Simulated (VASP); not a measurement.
Input of a VASP 6.6.1 run:

File INCAR:

```
SYSTEM = SiC5
PREC     = Accurate       ! precision mode
ENCUT    = 1300           ! plane-wave cutoff, eV
EDIFF    = 1E-7           ! SCF threshold, eV
ISMEAR   = 0              ! smearing method
SIGMA    = 0.1            ! smearing width, eV
LREAL    = .FALSE.        ! projectors in reciprocal space
LASPH    = .TRUE.         ! aspherical terms in the spheres
NELM     = 120            ! most SCF steps
ALGO     = Normal         ! electronic algorithm
ISIF     = 3              ! what is computed and relaxed
LWAVE    = .FALSE.        ! write WAVECAR
LCHARG   = .FALSE.        ! write CHGCAR
GGA      = PE             ! functional
IBRION   = 2              ! ionic algorithm
NSW      = 90             ! ionic steps
EDIFFG   = -0.04          ! ionic threshold
GGA_COMPAT= .FALSE.      
NELMIN   = 4
```

The input KPOINTS:

```
Automatic mesh
0
G
  6 6 4
  0 0 0
```

File POSCAR:

```
SiC5
1.0
    5.1401796900      0.0000000000      0.0000000000
   -2.5700898500      4.4515261900      0.0000000000
    0.0000000000      0.0000000000      4.6189359900
Si C
1 5
Direct
    0.0000000000      0.0000000000      0.5000000000
    0.0000000000      0.6383360000      0.0000000000
    0.6383360000      0.0000000000      0.0000000000
    0.3616640000      0.3616640000      0.0000000000
    0.6666666700      0.3333333300      0.5000000000
    0.3333333300      0.6666666700      0.5000000000
```

Potentials or basis: VASP PAW PBE potentials, release 64 (Si, C_h).

Command:

```bash
$ cat potpaw_PBE.64/Si/POTCAR potpaw_PBE.64/C_h/POTCAR > POTCAR
$ mpirun -np 1 vasp_std > vasp.out
```

**Question.** What does it give for the relaxed volume?

**Answer.** 7.71 Å³/atom.

**Question.** What does it give for the band gap on the k mesh?

**Answer.** Zero (bands 12 and 13 overlap by 4.97 eV).

**Question.** What does it give for the space group after relaxing (to 0.1 Å)?

**Answer.** P-62m (No. 189).

Final structure:
```cif
data_structure
_symmetry_space_group_name_H-M 'P 1'
_symmetry_Int_Tables_number 1
_cell_length_a 3.9631
_cell_length_b 3.9631
_cell_length_c 3.4007
_cell_angle_alpha 90.000
_cell_angle_beta 90.000
_cell_angle_gamma 120.000
_cell_volume 46.26
loop_
_atom_site_label
_atom_site_type_symbol
_atom_site_fract_x
_atom_site_fract_y
_atom_site_fract_z
_atom_site_occupancy
Si1 Si 0.00000 0.00000 0.50000 1
C1 C 0.00000 0.63322 0.00000 1
C2 C 0.63322 0.00000 0.00000 1
C3 C 0.36678 0.36678 0.00000 1
C4 C 0.66667 0.33333 0.50000 1
C5 C 0.33333 0.66667 0.50000 1
```

Caveat: the volume moved by over 15 % at a fixed basis, so the end points are rough.

Run time: the PBE cell relaxation behind this (6 atoms in its input) took 9.7 min on one MPI rank of Intel Xeon 6975P-C (Granite Rapids). The host was shared with other jobs, which can slow a run.
